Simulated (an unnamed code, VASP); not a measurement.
# SiC: VASP beside the unnamed code

```xyz
16
Lattice="3.0790 0.0000 0.0000 -1.5395 2.6665 0.0000 0.0000 0.0000 20.1460" Properties=species:S:1:pos:R:3 pbc="T T T"
Si    0.0000    1.7777    5.0386
Si    1.5395    0.8888   15.1116
Si    0.0000    1.7777   12.5913
Si    1.5395    0.8888    2.5183
Si    0.0000    0.0000    0.0020
Si    0.0000    0.0000   10.0750
Si    0.0000    1.7777   17.6313
Si    1.5395    0.8888    7.5583
C     0.0000    1.7777   19.5197
C     1.5395    0.8888    9.4467
C     0.0000    0.0000    1.8911
C     0.0000    0.0000   11.9641
C     0.0000    1.7777    6.9327
C     1.5395    0.8888   17.0057
C     0.0000    1.7777   14.4793
C     1.5395    0.8888    4.4063
```

Alike in both runs: task electric field gradients; functional r2SCAN; k mesh 10 × 10 × 2; occupations fermi-dirac, width 0.02 eV; no spin polarisation.

|  | VASP | unnamed code |
| --- | --- | --- |
| version | VASP 6.6.1 | unnamed code |
| potentials or method | VASP PAW PBE potentials, release 64 (Si, C) | plane-wave PAW, scalar-relativistic |
| plane-wave cutoff (eV) | 520 | 500 |
| valence electrons in the cell | 64 | 64 |

```csv
,VASP,unnamed code,unnamed code less VASP
gap on the k mesh at the Fermi level (eV),2.14,2.13,-0.007
pressure (GPa),-0.3,-0.5,-0.18
"traceless stress, the component that is largest in VASP (GPa)",-0.19,-0.16,+0.034
rms of the force components (eV/Å),0.004,0.003,-0.0006
size of Vzz on the site where it differs most (V/Å²),2.4,2.2,-0.20
```

VASP's potentials were made for PBE, not for r2SCAN. Atom by atom the forces differ by 0.002 eV/Å (rms over components).

Time and hardware:

|  | VASP | unnamed code |
| --- | --- | --- |
| wall time | not given | 26 s |
| run on | 1 core | 1 thread |
| processor | Intel Xeon 6975P-C | AMD EPYC 9R14 (Zen 4) |
| launch command | `mpirun -np 1 vasp_std > vasp.out` | `dft run input.yaml --threads 1 --pin off --max-ram 3072MiB --backend cpu --events-out ev --progress --plain --runs-dir out` |

Each run was timed once on a host shared with other jobs, which can slow it. A time includes anything else that the run computed. The unnamed code was a development build.
